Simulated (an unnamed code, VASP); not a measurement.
## Cd2SeO in VASP and in the unnamed code

Contents of POSCAR:

```
Cd2SeO
1.0
    3.9349393836      0.0000000000      0.0000000000
    0.0000000000      3.9349393836      0.0000000000
    0.0000000000      0.0000000000      5.2516531132
O Cd Se
1 2 1
Direct
    0.0000000000      0.0000000000      0.0000000000
    0.0000000000      0.5000000000      0.8125683708
    0.5000000000      0.0000000000      0.1874316292
    0.5000000000      0.5000000000      0.5000000000
```

File INCAR.step1:

```
SYSTEM = Cd2SeO
PREC = Accurate ; ENCUT = 520
ISMEAR = -1 ; SIGMA = 0.02
LREAL = .False. ; LASPH = .True.
NELM = 80 ; NBANDS = 26
GGA = PE ; ALGO = Normal
EDIFF = 1E-4 ; LWAVE = .True.
LCHARG = .False.
```

The input INCAR.step2:

```
SYSTEM = Cd2SeO
PREC = Accurate ; ENCUT = 520
EDIFF = 1E-7 ; ISMEAR = -1
SIGMA = 0.02 ; LREAL = .False.
LASPH = .True. ; NELM = 80
ALGO = Normal ; ISIF = 2
LWAVE = .False. ; LCHARG = .False.
METAGGA = R2SCAN ; LMIXTAU = .True.
NBANDS = 26 ; ISTART = 1
```

KPOINTS

```
regular mesh
0
Gamma
  6 6 4
  0 0 0
```

Input for the unnamed code:

```yaml
crystal:
  lattice:
    - [3.9349393836, 0.0, 0.0]
    - [0.0, 3.9349393836, 0.0]
    - [0.0, 0.0, 5.2516531132]
  atoms:
    - { symbol: O, position: [0.0, 0.0, 0.0] }
    - { symbol: Cd, position: [0.0, 0.5, 0.8125683708] }
    - { symbol: Se, position: [0.5, 0.5, 0.5] }
    - { symbol: Cd, position: [0.5, 0.0, 0.1874316292] }
kpoints:
  mp_grid: { grid: [6, 6, 4] }
hamiltonian:
  xc: r2scan
scf:
  occupations: { method: fermi_dirac, width: 0.02 }
  n_extra_bands: 5
output:
  forces: true
  stress: true
  eigenvalues: true
```

Alike in both runs: task single point; functional r2SCAN; k mesh 6 × 6 × 4; occupations fermi-dirac, width 0.02 eV; no spin polarisation.

|  | VASP | unnamed code |
| --- | --- | --- |
| version | VASP 6.6.1 | unnamed code |
| potentials or method | VASP PAW PBE potentials, release 64 (O, Cd, Se) | plane waves, PAW |
| plane-wave cutoff (eV) | 520 | 500 |
| valence electrons in the cell | 36 | 62 |

```tsv
	VASP	unnamed code	unnamed code less VASP
pressure (GPa)	6.1	5.3	-0.87
rms of the force components (eV/Å)	0.005	0.027	+0.0220
```

VASP's potentials were made for PBE, not for r2SCAN. VASP's potentials hold 36 valence electrons a cell and the unnamed code's 62, so a difference there can come from the potentials and not from the codes.

How long it took:

- unnamed code: 17 s of wall time on 2 threads of an Arm Neoverse N1, started by `dft run input.yaml --threads 2 --pin off --max-ram 2764MiB --backend cpu --events-out ev --progress --plain --runs-dir out`.

Each time is that of a single run on a shared host, so it is rough. A run may also have computed things that aren't shown. The unnamed code was a development build. These times show the scale of the cost.
